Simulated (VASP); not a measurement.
# Ga3BO3 (Pm-3m) in VASP: notebook

The runs below take Ga3BO3 through single point, with PBE.

All numbers are computed with VASP 6.6.1; they aren't measurements. Logs are shortened: lines on timing, memory, paths and dates and some standing lists are left out, and cuts for length are marked.

**1. The cell of the first run**

It takes space group Pm-3m (No. 221, cubic). The conventional cell has a = 4.558 Å, b = 4.558 Å, c = 4.558 Å, α = 90.00°, β = 90.00°, γ = 90.00°. Within 3.0 Å of Ga (site symmetry 4/mmm) lie 2 B at 2.28 Å and 4 O at 2.28 Å. Within 3.0 Å of B (site symmetry m-3m) lie 6 Ga at 2.28 Å. Within 3.0 Å of O (site symmetry 4/mmm) lie 4 Ga at 2.28 Å.

The cell was generated, and may not be a known phase.

**2. Single point, PBE**

The input, INCAR:

```
PREC     = Accurate       # precision mode
ENCUT    = 600            # plane-wave cutoff, eV
EDIFF    = 1E-6           # SCF threshold, eV
ISMEAR   = 0              # smearing method
SIGMA    = 0.1            # smearing width, eV
LREAL    = False          # projectors in reciprocal space
LASPH    = True           # aspherical terms in the spheres
NELM     = 120            # most SCF steps
ALGO     = Normal         # electronic algorithm
ISIF     = 2              # what is computed and relaxed
LWAVE    = False          # write WAVECAR
LCHARG   = False          # write CHGCAR
GGA      = PE             # functional
NBANDS   = 39             # bands
GGA_COMPAT= False
```

The input, KPOINTS:

```
regular mesh
0
Gamma
  4 4 4
```

The input, POSCAR:

```
Ga3BO3
1.0
    4.5579944000      0.0000000000      0.0000000000
    0.0000000000      4.5579944000      0.0000000000
    0.0000000000      0.0000000000      4.5579944000
Ga B O
3 1 3
Direct
    0.5000000000      0.5000000000      0.0000000000
    0.0000000000      0.5000000000      0.5000000000
    0.5000000000      0.0000000000      0.5000000000
    0.5000000000      0.5000000000      0.5000000000
    0.5000000000      0.0000000000      0.0000000000
    0.0000000000      0.5000000000      0.0000000000
    0.0000000000      0.0000000000      0.5000000000
```

Potentials or basis: VASP PAW PBE potentials, release 64 (Ga_d, B, O).

The run is started by

```bash
$ cat potpaw_PBE.64/Ga_d/POTCAR potpaw_PBE.64/B/POTCAR potpaw_PBE.64/O/POTCAR > POTCAR
$ mpirun -np 1 vasp_std > vasp.out
```

OUTCAR:

```text
PREC = Accurate
   ENCUT = 600
   EDIFF = 1E-6
   ISMEAR = 0
   LREAL = False
   LASPH = True
   NELM = 120
   ISIF = 2
   GGA = PE

 ion  position               nearest neighbor table
   1  0.500  0.500  0.000-   4 2.28   5 2.28   6 2.28   4 2.28   5 2.28   6 2.28
   2  0.000  0.500  0.500-   4 2.28   6 2.28   7 2.28   6 2.28   7 2.28   4 2.28
   3  0.500  0.000  0.500-   4 2.28   5 2.28   7 2.28   5 2.28   4 2.28   7 2.28
   4  0.500  0.500  0.500-   1 2.28   2 2.28   3 2.28   1 2.28   3 2.28   2 2.28
   5  0.500  0.000  0.000-   1 2.28   3 2.28   3 2.28   1 2.28
   6  0.000  0.500  0.000-   1 2.28   2 2.28   2 2.28   1 2.28
   7  0.000  0.000  0.500-   2 2.28   3 2.28   2 2.28   3 2.28

  LATTYP: Found a simple cubic cell.
 ALAT       =     4.5579944000

  Lattice vectors:

 A1 = (   4.5579944000,   0.0000000000,   0.0000000000)
 A2 = (   0.0000000000,   4.5579944000,   0.0000000000)
 A3 = (   0.0000000000,   0.0000000000,   4.5579944000)

Analysis of symmetry for initial positions (statically):
=====================================================================
 Subroutine PRICEL returns:
 Original cell was already a primitive cell.

 Routine SETGRP: Setting up the symmetry group for a
 simple cubic supercell.

 Subroutine GETGRP returns: Found 48 space group operations
 (whereof 48 operations were pure point group operations)
 out of a pool of 48 trial point group operations.

The static configuration has the point symmetry O_h .

Analysis of symmetry for dynamics (positions and initial velocities):
=====================================================================
 Subroutine PRICEL returns:
 Original cell was already a primitive cell.

 Routine SETGRP: Setting up the symmetry group for a
 simple cubic supercell.

 Subroutine GETGRP returns: Found 48 space group operations
 (whereof 48 operations were pure point group operations)
 out of a pool of 48 trial point group operations.

The dynamic configuration has the point symmetry O_h .

 Subroutine INISYM returns: Found 48 space group operations
 (whereof 48 operations are pure point group operations),
 and found     1 'primitive' translations

----------------------------------------------------------------------------------------

                                     Primitive cell

  volume of cell :      94.6938

  direct lattice vectors                    reciprocal lattice vectors
     4.557994400  0.000000000  0.000000000     0.219394741  0.000000000  0.000000000
     0.000000000  4.557994400  0.000000000     0.000000000  0.219394741  0.000000000
     0.000000000  0.000000000  4.557994400     0.000000000  0.000000000  0.219394741

  length of vectors
     4.557994400  4.557994400  4.557994400     0.219394741  0.219394741  0.219394741

  position of ions in fractional coordinates (direct lattice)
     0.500000000  0.500000000  0.000000000
     0.000000000  0.500000000  0.500000000
     0.500000000  0.000000000  0.500000000
     0.500000000  0.500000000  0.500000000
     0.500000000  0.000000000  0.000000000
     0.000000000  0.500000000  0.000000000
     0.000000000  0.000000000  0.500000000

  ion indices of the primitive-cell ions
   primitive index   ion index
                 1           1
                 2           2
                 3           3
                 4           4
                 5           5
                 6           6
                 7           7

----------------------------------------------------------------------------------------

 KPOINTS: regular mesh

Automatic generation of k-mesh.
 Grid dimensions read from file:
 generate k-points for:    4    4    4

 Generating k-lattice:

  Cartesian coordinates                     Fractional coordinates (reciprocal lattice)
     0.054848685  0.000000000  0.000000000     0.250000000  0.000000000  0.000000000
     0.000000000  0.054848685  0.000000000     0.000000000  0.250000000  0.000000000
     0.000000000  0.000000000  0.054848685     0.000000000  0.000000000  0.250000000

  Length of vectors
     0.054848685  0.054848685  0.054848685

  Shift w.r.t. Gamma in fractional coordinates (k-lattice)
     0.000000000  0.000000000  0.000000000

 Subroutine IBZKPT returns following result:
 ===========================================

 Found     10 irreducible k-points:

 Following reciprocal coordinates:
            Coordinates               Weight
  0.000000  0.000000  0.000000      1.000000
  0.250000  0.000000  0.000000      6.000000
  0.500000  0.000000  0.000000      3.000000
  0.250000  0.250000  0.000000     12.000000
  0.500000  0.250000  0.000000     12.000000
  0.500000  0.500000  0.000000      3.000000
  0.250000  0.250000  0.250000      8.000000
  0.500000  0.250000  0.250000     12.000000
  0.500000  0.500000  0.250000      6.000000
  0.500000  0.500000  0.500000      1.000000
   k-points           NKPTS =     10   k-points in BZ     NKDIM =     10   number of bands    NBANDS=     39
   number of dos      NEDOS =    301   number of ions     NIONS =      7
   total plane-waves  NPLWV =  46656
   dimension x,y,z NGX =    36 NGY =   36 NGZ =   36
   dimension x,y,z NGXF=    72 NGYF=   72 NGZF=   72
   ions per type =               3   1   3
   NGX,Y,Z   is equivalent  to a cutoff of  13.13, 13.13, 13.13 a.u.
   NGXF,Y,Z  is equivalent  to a cutoff of  26.26, 26.26, 26.26 a.u.
 SYSTEM =  unknown system
   PREC   = accura    normal or accurate (medium, high low for compatibility)
   ISTART =      0    job   : 0-new  1-cont  2-samecut
   ICHARG =      2    charge: 1-file 2-atom 10-const
   ISPIN  =      1    spin polarized calculation?
   LNONCOLLINEAR =      F non collinear calculations
   LSORBIT =      F    spin-orbit coupling
   LASPH  =      T    aspherical Exc in radial PAW
   ENCUT  =  600.0 eV  44.10 Ry    6.64 a.u.   9.10  9.10  9.10*2*pi/ulx,y,z
   NELM   =    120;   NELMIN=  2; NELMDL= -5     # of ELM steps
   EDIFF  = 0.1E-05   stopping-criterion for ELM
   LREAL  =      F    real-space projection
   EDIFFG = 0.1E-04   stopping-criterion for IOM
   NSW    =      0    number of steps for IOM
   IBRION =     -1    ionic relax: 0-MD 1-quasi-New 2-CG
   NFREE  =      0    steps in history (QN), initial steepest desc. (CG)
   ISIF   =      2    stress and relaxation
   ISYM   =      2    0-nonsym 1-usesym 2-fastsym
   POTIM  = 0.5000    time-step for ionic-motion
   TEBEG  =    0.0;   TEEND  =   0.0 temperature during run
   PSTRESS=    0.0 pullay stress
   NELECT =      60.0000    total number of electrons
   NUPDOWN=      -1.0000    fix difference up-down
   EMIN   =  10.00;   EMAX   =-10.00  energy-range for DOS
   EFERMI =   0.00;   METHOD = LEGACY
   ISMEAR =     0;   SIGMA  =   0.10  broadening in eV -4-tet -1-fermi 0-gaus
   EFERMI_NEDOS =   21; number of points for ismear=-14 and -15
   IALGO  =     38    algorithm
   IMIX   =      4    mixing-type and parameters
     AMIX     =   0.40;   BMIX     =  1.00
     AMIX_MAG =   1.60;   BMIX_MAG =  1.00
  volume/ion in A,a.u.               =      13.53        91.29
  Fermi-wavevector in a.u.,A,eV,Ry     =   1.406106  2.657155 26.900550  1.977135
  Thomas-Fermi vector in A             =   2.528500
   LORBIT       =      0    0 simple, 1 ext, 2 COOP (PROOUT), +10 PAW based schemes
   GGA     = PE    functional components
   LHFCALC =     F    Hartree Fock is set to
   AEXX    =    0.0000 exact exchange contribution
   IVDW    =     0    specifies the selected vdW correction
   LEPSILON=     F    determine dielectric tensor
   LRPA    =     F    only Hartree local field effects (RPA)
 non-spin polarized calculation
 Gauss-broadening in eV      SIGMA  =   0.10
  energy-cutoff  :      600.00
  volume of cell :       94.69
 maximum number of plane-waves:      3184
   NGX = 19   NGY = 19   NGZ = 19

 number of electron      60.0000077 magnetization

 Free energy of the ion-electron system (eV)
  ---------------------------------------------------
  ext. energy  EPLUGINS =         0.00000000
  ---------------------------------------------------
  free energy    TOTEN  =       -32.41117948 eV

  energy without entropy =      -32.37279766  energy(sigma->0) =      -32.39198857

 E-fermi :   2.4990     XC(G=0): -10.6071

 val. band max:        2.4780207023   @ k =   0.2500   0.2500   0.0000
 cond. band min:       2.5045410135   @ k =   0.5000   0.5000   0.5000
 fundamental gap:      0.0265203113
 Fermi energy:         2.4990171443

 k-point     1 :       0.0000    0.0000    0.0000
  band No.  band energies     occupation
      1     -14.4467      2.00000
      2     -13.9071      2.00000
      3     -13.9071      2.00000
      4     -11.6790      2.00000
      5     -11.5015      2.00000
      6     -11.5015      2.00000
[... 31 lines left out ...]
     38      12.7691      0.00000
     39      12.7698      0.00000

 k-point     2 :       0.2500    0.0000    0.0000
  band No.  band energies     occupation
      1     -14.3252      2.00000
      2     -13.9447      2.00000
      3     -13.8296      2.00000
      4     -11.6368      2.00000
      5     -11.4987      2.00000
      6     -11.4771      2.00000
[... 31 lines left out ...]
     38      11.8518      0.00000
     39      12.0516      0.00000

 k-point     3 :       0.5000    0.0000    0.0000
  band No.  band energies     occupation
      1     -14.0963      2.00000
      2     -14.0837      2.00000
      3     -13.7456      2.00000
      4     -11.6065      2.00000
      5     -11.4957      2.00000
      6     -11.4257      2.00000
[... 244 lines left out ...]
 k-point     9 :       0.5000    0.5000    0.2500
  band No.  band energies     occupation
      1     -13.8271      2.00000
      2     -13.8271      2.00000
      3     -13.7342      2.00000
      4     -11.5309      2.00000
      5     -11.5207      2.00000
      6     -11.5207      2.00000
[... 31 lines left out ...]
     38      10.3149      0.00000
     39      11.8454      0.00000

 k-point    10 :       0.5000    0.5000    0.5000
  band No.  band energies     occupation
      1     -13.7300      2.00000
      2     -13.7300      2.00000
      3     -13.7300      2.00000
      4     -11.5405      2.00000
      5     -11.5405      2.00000
      6     -11.5405      2.00000
[... 31 lines left out ...]
     38      10.5489      0.00000
     39      10.5489      0.00000

------------------------ aborting loop because EDIFF is reached ----------------------------------------

  FORCE on cell =-STRESS in cart. coord.  units (eV):
  Direction    XX          YY          ZZ          XY          YZ          ZX
  --------------------------------------------------------------------------------------
  -------------------------------------------------------------------------------------
  Total      -11.0354446    -11.0354446    -11.0354446      0.0000000      0.0000000     -0.0000000
  in kB     -186.7149344   -186.7149344   -186.7149344      0.0000000      0.0000000     -0.0000000
  external PRESSURE =    -186.7149344 kB  Pullay stress =       0.0000000 kB

 VOLUME and BASIS-vectors are now :
 -----------------------------------------------------------------------------
  energy-cutoff  :      600.00
  volume of cell :       94.69
      direct lattice vectors                 reciprocal lattice vectors
     4.557994400  0.000000000  0.000000000     0.219394741  0.000000000  0.000000000
     0.000000000  4.557994400  0.000000000     0.000000000  0.219394741  0.000000000
     0.000000000  0.000000000  4.557994400     0.000000000  0.000000000  0.219394741

 POSITION                                       TOTAL-FORCE (eV/Angst)
 -----------------------------------------------------------------------------------
      2.27900      2.27900      0.00000         0.000000      0.000000      0.000000
      0.00000      2.27900      2.27900         0.000000      0.000000      0.000000
      2.27900      0.00000      2.27900         0.000000      0.000000      0.000000
      2.27900      2.27900      2.27900         0.000000      0.000000      0.000000
      2.27900      0.00000      0.00000         0.000000      0.000000      0.000000
      0.00000      2.27900      0.00000         0.000000      0.000000      0.000000
      0.00000      0.00000      2.27900         0.000000      0.000000      0.000000
 -----------------------------------------------------------------------------------
    total drift:                                0.000000      0.000000      0.000000

  FREE ENERGIE OF THE ION-ELECTRON SYSTEM (eV)
  ---------------------------------------------------
  free  energy   TOTEN  =       -32.4111794786 eV

  energy  without entropy=      -32.3727976597  energy(sigma->0) =      -32.39198857
```

Wall time 64 s (1 thread of Intel Xeon 8481C, shared host); peak memory 0.22 GiB.

Results:

- Free energy: -32.4112 eV
- Pressure: -18.7 GPa
- Band gap on the k mesh: zero (bands 30 and 31 overlap by 1.33 eV)

Caveat: the cell stands under tension.

**3. Single point, PBE**

This run uses another cell than the first one, of 10.98 Å³/atom.

The input, INCAR:

```
  PREC = Accurate
  ENCUT = 600
  EDIFF = 1E-6
  ISMEAR = 0
  SIGMA = 0.1
  LREAL = False
  LASPH = True
  NELM = 120
  ALGO = Normal
  ISIF = 2
  LWAVE = False
  LCHARG = True
  GGA = PE
  LELF = True
  LVHAR = True
  NBANDS = 39
  GGA_COMPAT = False
```

The input, KPOINTS:

```
Automatic mesh
0
Gamma
  10 10 10
```

POSCAR, as its differences from that of step 2:

```diff
@@ -2,5 +2,5 @@
 1.0
-    4.5579944000      0.0000000000      0.0000000000
-    0.0000000000      4.5579944000      0.0000000000
-    0.0000000000      0.0000000000      4.5579944000
+    4.2513457924      0.0000000000      0.0000000000
+    0.0000000000      4.2513457924      0.0000000000
+    0.0000000000      0.0000000000      4.2513457924
 Ga B O
```

Potentials or basis: VASP PAW PBE potentials, release 64 (Ga_d, B, O).

The run is started by

```bash
$ cat potpaw_PBE.64/Ga_d/POTCAR potpaw_PBE.64/B/POTCAR potpaw_PBE.64/O/POTCAR > POTCAR
$ mpirun -np 1 vasp_std > vasp.out
```

OUTCAR:

```text
PREC = Accurate
   ENCUT = 600
   EDIFF = 1E-6
   ISMEAR = 0
   LREAL = False
   LASPH = True
   NELM = 120
   ISIF = 2
   GGA = PE

 ion  position               nearest neighbor table
   1  0.500  0.500  0.000-   4 2.13   5 2.13   6 2.13   4 2.13   5 2.13   6 2.13
   2  0.000  0.500  0.500-   4 2.13   6 2.13   7 2.13   6 2.13   7 2.13   4 2.13
   3  0.500  0.000  0.500-   4 2.13   5 2.13   7 2.13   5 2.13   4 2.13   7 2.13
   4  0.500  0.500  0.500-   1 2.13   2 2.13   3 2.13   1 2.13   3 2.13   2 2.13
   5  0.500  0.000  0.000-   1 2.13   3 2.13   3 2.13   1 2.13
   6  0.000  0.500  0.000-   1 2.13   2 2.13   2 2.13   1 2.13
   7  0.000  0.000  0.500-   2 2.13   3 2.13   2 2.13   3 2.13

  LATTYP: Found a simple cubic cell.
 ALAT       =     4.2513457924

  Lattice vectors:

 A1 = (   4.2513457924,   0.0000000000,   0.0000000000)
 A2 = (   0.0000000000,   4.2513457924,   0.0000000000)
 A3 = (   0.0000000000,   0.0000000000,   4.2513457924)

Analysis of symmetry for initial positions (statically):
=====================================================================
 Subroutine PRICEL returns:
[... 188 lines left out ...]

 k-point     1 :       0.0000    0.0000    0.0000
  band No.  band energies     occupation
      1     -13.7311      2.00000
      2     -12.7985      2.00000
      3     -12.7985      2.00000
      4      -9.9964      2.00000
      5      -9.5722      2.00000
      6      -9.5722      2.00000
[... 997 lines left out ...]
     38      14.8385      0.00000
     39      15.9623      0.00000

 [... further k-points ...]

------------------------ aborting loop because EDIFF is reached ----------------------------------------

  FORCE on cell =-STRESS in cart. coord.  units (eV):
  Direction    XX          YY          ZZ          XY          YZ          ZX
  --------------------------------------------------------------------------------------
  -------------------------------------------------------------------------------------
  Total        0.1429115      0.1429115      0.1429115      0.0000000      0.0000000     -0.0000000
  in kB        2.9798785      2.9798785      2.9798785      0.0000000      0.0000000     -0.0000000
  external PRESSURE =       2.9798785 kB  Pullay stress =       0.0000000 kB

 VOLUME and BASIS-vectors are now :
 -----------------------------------------------------------------------------
  energy-cutoff  :      600.00
  volume of cell :       76.84
      direct lattice vectors                 reciprocal lattice vectors
     4.251345792  0.000000000  0.000000000     0.235219634  0.000000000  0.000000000
     0.000000000  4.251345792  0.000000000     0.000000000  0.235219634  0.000000000
     0.000000000  0.000000000  4.251345792     0.000000000  0.000000000  0.235219634

 POSITION                                       TOTAL-FORCE (eV/Angst)
 -----------------------------------------------------------------------------------
      2.12567      2.12567      0.00000         0.000000      0.000000      0.000000
      0.00000      2.12567      2.12567         0.000000      0.000000      0.000000
      2.12567      0.00000      2.12567         0.000000      0.000000      0.000000
      2.12567      2.12567      2.12567         0.000000      0.000000      0.000000
      2.12567      0.00000      0.00000         0.000000      0.000000      0.000000
      0.00000      2.12567      0.00000         0.000000      0.000000      0.000000
      0.00000      0.00000      2.12567         0.000000      0.000000      0.000000
 -----------------------------------------------------------------------------------
    total drift:                                0.000000      0.000000      0.000000

  FREE ENERGIE OF THE ION-ELECTRON SYSTEM (eV)
  ---------------------------------------------------
  free  energy   TOTEN  =       -33.5896228732 eV

  energy  without entropy=      -33.5633691198  energy(sigma->0) =      -33.57649600
```

stdout:

```text
POSCAR found type information on POSCAR GaB O
 POSCAR found :  3 types and       7 ions
 scaLAPACK will be used
 LDA part: xc-table for (Slater+PW92), standard interpolation
 POSCAR, INCAR and KPOINTS ok, starting setup
 FFT: planning ... GRIDC
 FFT: planning ... GRID_SOFT
 FFT: planning ... GRID
 WAVECAR not read
 entering main loop
```

It took 4.4 min on 1 thread of Intel Xeon 8481C, shared host; peak memory 0.31 GiB.

Results:

| Item | Value |
| --- | --- |
| Free energy | -33.5896 eV |
| Pressure | 0.3 GPa |
| Band gap on the k mesh | zero (bands 30 and 31 overlap by 1.87 eV) |

Levels at points of the mesh, in eV from the Fermi level:
```tsv
k point	band 28	band 29	band 30	band 31	band 32	band 33
(0.00, 0.00, 0.00)	-0.83	0.13	0.13	0.13	0.29	0.29
(0.50, 0.00, 0.00)	-0.86	-0.86	-0.59	-0.59	3.78	4.63
(0.50, 0.50, 0.00)	-1.21	-0.29	0.27	0.27	5.53	5.67
(0.50, 0.50, 0.50)	-0.17	1.28	1.28	1.28	4.59	4.59
```

The gap in the log of VASP goes by the Fermi energy; the results here count the filled bands.